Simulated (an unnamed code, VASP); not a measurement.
**One calculation of NaHF2, two programs**

```
CELL_PARAMETERS angstrom
1.69772 0.98018 4.56924
-1.69772 0.98018 4.56924
0.00000 -1.96035 4.56924
ATOMIC_POSITIONS crystal
Na 0.00000 0.00000 0.00000
H 0.50000 0.50000 0.50000
F 0.41724 0.41724 0.41724
F 0.58276 0.58276 0.58276
```

Alike in both runs: task single point; functional LDA; k mesh 8 × 8 × 8; no spin polarisation.

|  | VASP | unnamed code |
| --- | --- | --- |
| version | VASP 6.6.1 | unnamed code |
| potentials or method | VASP PAW LDA potentials, release 64 (Na_sv, H, F) | plane waves, PAW |
| plane-wave cutoff (eV) | 970 | 420 |
| occupations | gaussian, width 0.01 eV | fixed |
| valence electrons in the cell | 24 | 24 |

|  | VASP | unnamed code | unnamed code less VASP |
| --- | --- | --- | --- |
| gap on the k mesh at the Fermi level (eV) | 6.75 | 6.77 | +0.023 |
| pressure (GPa) | -1.4 | -1.3 | +0.10 |
| traceless stress, the component that is largest in VASP (GPa) | 0.97 | 0.46 | -0.514 |
| rms of the force components (eV/Å) | 0.115 | 0.085 | -0.0301 |

LDA's correlation is that of Perdew and Zunger in VASP and of Perdew and Wang (1992) in the unnamed code. Atom by atom the forces differ by 0.030 eV/Å (rms over components).

Run times:

- unnamed code: 3.4 s of wall time on 2 threads (processor not recorded), started by `dft run input.yaml --threads 2 --pin off --max-ram 2211MiB --backend cpu --events-out ev --progress --plain --runs-dir out`.

Each run was timed once on a shared host, so it is rough. A run may also have computed things that aren't shown. The unnamed code was a development build.
